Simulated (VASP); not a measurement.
# Ba (Fm-3m) in VASP: single point with LDA

Aim: the single point of Ba with LDA.

Everything below comes from runs of VASP 6.6.1. Logs are shortened: lines on timing, memory, paths and dates and some standing lists are left out, and cuts for length are marked.

## (1) The cell of the first run

The structure is cubic, space group Fm-3m (No. 225). Conventional cell: a = 6.465 Å, b = 6.465 Å, c = 6.465 Å, α = 90.00°, β = 90.00°, γ = 90.00°.

This isn't the form of Ba at room conditions, which is bcc.

## (2) Single point, LDA

The input, INCAR:

```
SYSTEM = Ba
  ALGO = Normal
  EDIFF = 1E-6
  ENCUT = 500
  GGA_COMPAT = .FALSE.
  ISIF = 2
  ISMEAR = -1
  LASPH = .TRUE.
  LCHARG = .FALSE.
  LREAL = .FALSE.
  LWAVE = .FALSE.
  NBANDS = 11
  NELM = 120
  PREC = Accurate
  SIGMA = 0.0544
```

The input, KPOINTS:

```
k-points
0
G
  8 8 8
  0 0 0
```

The input, POSCAR:

```
Ba
1.0
    0.0000000000      3.2326650028      3.2326650028
    3.2326650028      0.0000000000      3.2326650028
    3.2326650028      3.2326650028      0.0000000000
Ba
1
Direct
    0.0000000000      0.0000000000      0.0000000000
```

Potentials or basis: VASP PAW LDA potentials, release 64 (Ba_sv).

Run with:

```
$ cat potpaw_LDA.64/Ba_sv/POTCAR > POTCAR
$ mpirun -np 1 vasp_std > vasp.out
```

OUTCAR:

```text
SYSTEM = Ba
   EDIFF = 1E-6
   ENCUT = 500
   ISIF = 2
   ISMEAR = -1
   LASPH = .TRUE.
   LREAL = .FALSE.
   NELM = 120
   PREC = Accurate

 ion  position               nearest neighbor table
   1  0.000  0.000  0.000-

  LATTYP: Found a face centered cubic cell.
 ALAT       =     6.4653300056

  Lattice vectors:

 A1 = (   0.0000000000,   3.2326650028,   3.2326650028)
 A2 = (   3.2326650028,   0.0000000000,   3.2326650028)
 A3 = (   3.2326650028,   3.2326650028,   0.0000000000)

Analysis of symmetry for initial positions (statically):
=====================================================================
 Subroutine PRICEL returns:
 Original cell was already a primitive cell.

 Routine SETGRP: Setting up the symmetry group for a
 face centered cubic supercell.

 Subroutine GETGRP returns: Found 48 space group operations
 (whereof 48 operations were pure point group operations)
 out of a pool of 48 trial point group operations.

The static configuration has the point symmetry O_h .

Analysis of symmetry for dynamics (positions and initial velocities):
=====================================================================
 Subroutine PRICEL returns:
 Original cell was already a primitive cell.

 Routine SETGRP: Setting up the symmetry group for a
 face centered cubic supercell.

 Subroutine GETGRP returns: Found 48 space group operations
 (whereof 48 operations were pure point group operations)
 out of a pool of 48 trial point group operations.

The dynamic configuration has the point symmetry O_h .

 Subroutine INISYM returns: Found 48 space group operations
 (whereof 48 operations are pure point group operations),
 and found     1 'primitive' translations

----------------------------------------------------------------------------------------

                                     Primitive cell

  volume of cell :      67.5635

  direct lattice vectors                    reciprocal lattice vectors
     0.000000000  3.232665003  3.232665003    -0.154671146  0.154671146  0.154671146
     3.232665003  0.000000000  3.232665003     0.154671146 -0.154671146  0.154671146
     3.232665003  3.232665003  0.000000000     0.154671146  0.154671146 -0.154671146

  length of vectors
     4.571678690  4.571678690  4.571678690     0.267898283  0.267898283  0.267898283

  position of ions in fractional coordinates (direct lattice)
     0.000000000  0.000000000  0.000000000

  ion indices of the primitive-cell ions
   primitive index   ion index
                 1           1

----------------------------------------------------------------------------------------

 KPOINTS: k-points

Automatic generation of k-mesh.
 Grid dimensions read from file:
 generate k-points for:    8    8    8

 Generating k-lattice:

  Cartesian coordinates                     Fractional coordinates (reciprocal lattice)
    -0.019333893  0.019333893  0.019333893     0.125000000  0.000000000  0.000000000
     0.019333893 -0.019333893  0.019333893     0.000000000  0.125000000  0.000000000
     0.019333893  0.019333893 -0.019333893     0.000000000  0.000000000  0.125000000

  Length of vectors
     0.033487285  0.033487285  0.033487285

  Shift w.r.t. Gamma in fractional coordinates (k-lattice)
     0.000000000  0.000000000  0.000000000

 Subroutine IBZKPT returns following result:
 ===========================================

 Found     29 irreducible k-points:

 Following reciprocal coordinates:
            Coordinates               Weight
  0.000000  0.000000  0.000000      1.000000
  0.125000  0.000000  0.000000      8.000000
  0.250000  0.000000  0.000000      8.000000
  0.375000  0.000000  0.000000      8.000000
  0.500000  0.000000  0.000000      4.000000
  0.125000  0.125000  0.000000      6.000000
[... 16 lines left out ...]
  0.500000  0.250000  0.125000     48.000000
 -0.375000  0.250000  0.125000     24.000000
 [... further k-points ...]
   k-points           NKPTS =     29   k-points in BZ     NKDIM =     29   number of bands    NBANDS=     11
   number of dos      NEDOS =    301   number of ions     NIONS =      1
   total plane-waves  NPLWV =  46656
   dimension x,y,z NGX =    36 NGY =   36 NGZ =   36
   dimension x,y,z NGXF=    72 NGYF=   72 NGZF=   72
   ions per type =               1
   NGX,Y,Z   is equivalent  to a cutoff of  13.09, 13.09, 13.09 a.u.
   NGXF,Y,Z  is equivalent  to a cutoff of  26.18, 26.18, 26.18 a.u.
 SYSTEM =  Ba
   PREC   = accura    normal or accurate (medium, high low for compatibility)
   ISTART =      0    job   : 0-new  1-cont  2-samecut
   ICHARG =      2    charge: 1-file 2-atom 10-const
   ISPIN  =      1    spin polarized calculation?
   LNONCOLLINEAR =      F non collinear calculations
   LSORBIT =      F    spin-orbit coupling
   LASPH  =      T    aspherical Exc in radial PAW
   ENCUT  =  500.0 eV  36.75 Ry    6.06 a.u.   8.34  8.34  8.34*2*pi/ulx,y,z
   NELM   =    120;   NELMIN=  2; NELMDL= -5     # of ELM steps
   EDIFF  = 0.1E-05   stopping-criterion for ELM
   LREAL  =      F    real-space projection
   EDIFFG = 0.1E-04   stopping-criterion for IOM
   NSW    =      0    number of steps for IOM
   IBRION =     -1    ionic relax: 0-MD 1-quasi-New 2-CG
   NFREE  =      0    steps in history (QN), initial steepest desc. (CG)
   ISIF   =      2    stress and relaxation
   ISYM   =      2    0-nonsym 1-usesym 2-fastsym
   POTIM  = 0.5000    time-step for ionic-motion
   TEBEG  =    0.0;   TEEND  =   0.0 temperature during run
   PSTRESS=    0.0 pullay stress
   NELECT =      10.0000    total number of electrons
   NUPDOWN=      -1.0000    fix difference up-down
   EMIN   =  10.00;   EMAX   =-10.00  energy-range for DOS
   EFERMI =   0.00;   METHOD = LEGACY
   ISMEAR =    -1;   SIGMA  =   0.05  broadening in eV -4-tet -1-fermi 0-gaus
   EFERMI_NEDOS =   21; number of points for ismear=-14 and -15
   IALGO  =     38    algorithm
   IMIX   =      4    mixing-type and parameters
     AMIX     =   0.40;   BMIX     =  1.00
     AMIX_MAG =   1.60;   BMIX_MAG =  1.00
  volume/ion in A,a.u.               =      67.56       455.94
  Fermi-wavevector in a.u.,A,eV,Ry     =   0.865973  1.636451 10.203124  0.749908
  Thomas-Fermi vector in A             =   1.984294
   LORBIT       =      0    0 simple, 1 ext, 2 COOP (PROOUT), +10 PAW based schemes
   GGA     = CA    functional components
   LHFCALC =     F    Hartree Fock is set to
   AEXX    =    0.0000 exact exchange contribution
   IVDW    =     0    specifies the selected vdW correction
   LEPSILON=     F    determine dielectric tensor
   LRPA    =     F    only Hartree local field effects (RPA)
 non-spin polarized calculation
  energy-cutoff  :      500.00
  volume of cell :       67.56
 maximum number of plane-waves:      1732
 NGX is ok and might be reduce to    36

 number of electron      10.0000000 magnetization

 Free energy of the ion-electron system (eV)
  ---------------------------------------------------
  ext. energy  EPLUGINS =         0.00000000
  ---------------------------------------------------
  free energy    TOTEN  =        -2.16968048 eV

  energy without entropy =       -2.15350929  energy(sigma->0) =       -2.16159489

 E-fermi :   1.2478     XC(G=0):  -7.3894

 val. band max:        1.2426657604   @ k =   0.5000   0.3750   0.0000
 cond. band min:       1.2799888109   @ k =   0.3750   0.3750   0.0000
 fundamental gap:      0.0373230505
 Fermi energy:         1.2478109224

 k-point     1 :       0.0000    0.0000    0.0000
  band No.  band energies     occupation
      1     -27.7159      2.00000
      2     -12.7170      2.00000
      3     -12.7170      2.00000
      4     -12.7170      2.00000
      5      -1.5082      2.00000
      6       2.8834      0.00000
      7       2.8834      0.00000
      8       2.8834      0.00000
      9       4.3188      0.00000
     10       4.3188      0.00000
     11       7.1385      0.00000

 k-point     2 :       0.1250    0.0000    0.0000
  band No.  band energies     occupation
      1     -27.7116      2.00000
      2     -12.7745      2.00000
      3     -12.7244      2.00000
      4     -12.7244      2.00000
      5      -1.2556      2.00000
      6       2.6075      0.00000
      7       2.9952      0.00000
      8       2.9952      0.00000
      9       4.1881      0.00000
     10       4.1881      0.00000
     11       7.6785      0.00000

 k-point     3 :       0.2500    0.0000    0.0000
  band No.  band energies     occupation
      1     -27.7011      2.00000
      2     -12.9089      2.00000
      3     -12.7421      2.00000
      4     -12.7421      2.00000
      5      -0.6079      2.00000
      6       2.1687      0.00000
      7       3.0512      0.00000
      8       3.0512      0.00000
      9       4.2832      0.00000
     10       4.2832      0.00000
     11       7.2409      0.00000

 k-point     4 :       0.3750    0.0000    0.0000
  band No.  band energies     occupation
      1     -27.6905      2.00000
      2     -13.0377      2.00000
      3     -12.7598      2.00000
      4     -12.7598      2.00000
      5       0.0547      2.00000
      6       2.0516      0.00000
      7       2.8599      0.00000
      8       2.8599      0.00000
      9       4.9492      0.00000
     10       4.9492      0.00000
     11       6.6977      0.00000
[... 239 lines left out ...]
 k-point    22 :       0.3750    0.2500    0.1250
  band No.  band energies     occupation
      1     -27.6932      2.00000
      2     -12.9407      2.00000
      3     -12.8114      2.00000
      4     -12.7653      2.00000
      5      -0.0606      2.00000
      6       1.8439      0.00003
      7       2.5554      0.00000
      8       3.6435      0.00000
      9       3.7628      0.00000
     10       5.1523      0.00000
     11       8.0758      0.00000

 k-point    23 :       0.5000    0.2500    0.1250
  band No.  band energies     occupation
      1     -27.6848      2.00000
      2     -13.0095      2.00000
      3     -12.8526      2.00000
      4     -12.7867      2.00000
      5       0.6330      1.99998
      6       1.7414      0.00023
      7       2.1727      0.00000
      8       3.4462      0.00000
      9       4.5471      0.00000
     10       5.7949      0.00000
     11       6.9005      0.00000

 k-point    24 :      -0.3750    0.2500    0.1250
  band No.  band energies     occupation
      1     -27.6812      2.00000
      2     -13.0388      2.00000
      3     -12.8656      2.00000
      4     -12.7983      2.00000
      5       0.9400      1.99305
      6       1.6275      0.00186
      7       2.2719      0.00000
      8       3.3202      0.00000
      9       5.0133      0.00000
     10       5.9664      0.00000
     11       6.1909      0.00000

 [... further k-points ...]

------------------------ aborting loop because EDIFF is reached ----------------------------------------

  FORCE on cell =-STRESS in cart. coord.  units (eV):
  Direction    XX          YY          ZZ          XY          YZ          ZX
  --------------------------------------------------------------------------------------
  -------------------------------------------------------------------------------------
  Total       -0.6637757     -0.6637757     -0.6637757     -0.0000000     -0.0000000     -0.0000000
  in kB      -15.7405466    -15.7405466    -15.7405466     -0.0000000     -0.0000000     -0.0000000
  external PRESSURE =     -15.7405466 kB  Pullay stress =       0.0000000 kB

 VOLUME and BASIS-vectors are now :
 -----------------------------------------------------------------------------
  energy-cutoff  :      500.00
  volume of cell :       67.56
      direct lattice vectors                 reciprocal lattice vectors
     0.000000000  3.232665003  3.232665003    -0.154671146  0.154671146  0.154671146
     3.232665003  0.000000000  3.232665003     0.154671146 -0.154671146  0.154671146
     3.232665003  3.232665003  0.000000000     0.154671146  0.154671146 -0.154671146

 POSITION                                       TOTAL-FORCE (eV/Angst)
 -----------------------------------------------------------------------------------
      0.00000      0.00000      0.00000         0.000000      0.000000      0.000000
 -----------------------------------------------------------------------------------
    total drift:                                0.000000      0.000000      0.000000

  FREE ENERGIE OF THE ION-ELECTRON SYSTEM (eV)
  ---------------------------------------------------
  free  energy   TOTEN  =        -2.1696804844 eV

  energy  without entropy=       -2.1535092947  energy(sigma->0) =       -2.16159489
```

Wall time 15 s (1 thread of AMD EPYC 7R13, shared host); peak memory 0.17 GiB.

Results:

- Free energy: -2.1697 eV
- Pressure: -1.6 GPa
- Band gap on the k mesh: zero (bands 5 and 6 overlap by 0.18 eV)

Levels at points of the mesh, in eV from the Fermi level:
| k point | band 2 | band 3 | band 4 | band 5 | band 6 | band 7 | band 8 | band 9 |
| --- | --- | --- | --- | --- | --- | --- | --- | --- |
| (0.00, 0.00, 0.00) | -13.96 | -13.96 | -13.96 | -2.76 | 1.64 | 1.64 | 1.64 | 3.07 |
| (0.50, 0.00, 0.00) | -14.34 | -14.01 | -14.01 | -0.96 | 0.94 | 1.51 | 1.51 | 4.17 |
| (0.50, 0.50, 0.00) | -14.31 | -14.10 | -14.10 | -0.75 | -0.15 | 1.85 | 4.19 | 4.51 |

Caveat: spin-orbit coupling is left out, which moves the levels of the heavy elements.

The gap in the log of VASP goes by the Fermi energy; the results here count the filled bands.